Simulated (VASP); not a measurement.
Runs of VASP 6.6.1 on AlGaN2. The structure is that of space group P4/mmm (No. 123), or close to it. The cells are those of the table. 

```tsv
task	level	cell	cutoff (eV)	smearing	gap on the mesh (eV)	pressure (GPa)
dielectric tensor	r2SCAN	a = 2.923, b = 2.923, c = 4.137 Å, 4 atoms	520	gaussian 0.01 eV	1.72	-
relaxation of cell and atoms	PBE	relaxed from a = 2.732, b = 2.732, c = 3.863 Å, 4 atoms	600	fermi-dirac 0.02 eV	0.96	0.0
single point	r2SCAN	a = 2.923, b = 2.923, c = 4.137 Å, 4 atoms	520	gaussian 0.01 eV	1.72	(b)
single point	PBE	a = 2.952, b = 2.952, c = 4.178 Å, 4 atoms	520	fermi-dirac 0.02 eV	0.97	0.3
single point	PBE	a = 2.923, b = 2.923, c = 4.137 Å, 4 atoms	520	fermi-dirac 0.02 eV	(a)	7.7
```

Alike in all rows: potentials or basis VASP PAW PBE potentials, release 64 (Al, N, Ga_d); no spin polarisation; k mesh 8 × 8 × 6.

Task: Estimate the missing entries.

Result: (a) 1.17; (b) 0.4.

Caveats: the PAW data sets were made with another functional, which shifts forces and pressure a little (at least some runs); the cell stands under pressure (at least some runs).

A k mesh can miss the band edges, and the runs leave out spin-orbit coupling on Ga.

Time and hardware: 5 timed runs behind this (inputs of 4 atoms) took 12 s to 16 min of wall time each (median 61 s), on one MPI rank of Intel Xeon 6975P-C (Granite Rapids). Among them: PBE single point (2 runs), 12 to 14 s each; r2SCAN single point, 61 s; PBE cell relaxation, 68 s. This isn't a like-for-like benchmark. The hosts were shared, so the times are rough.
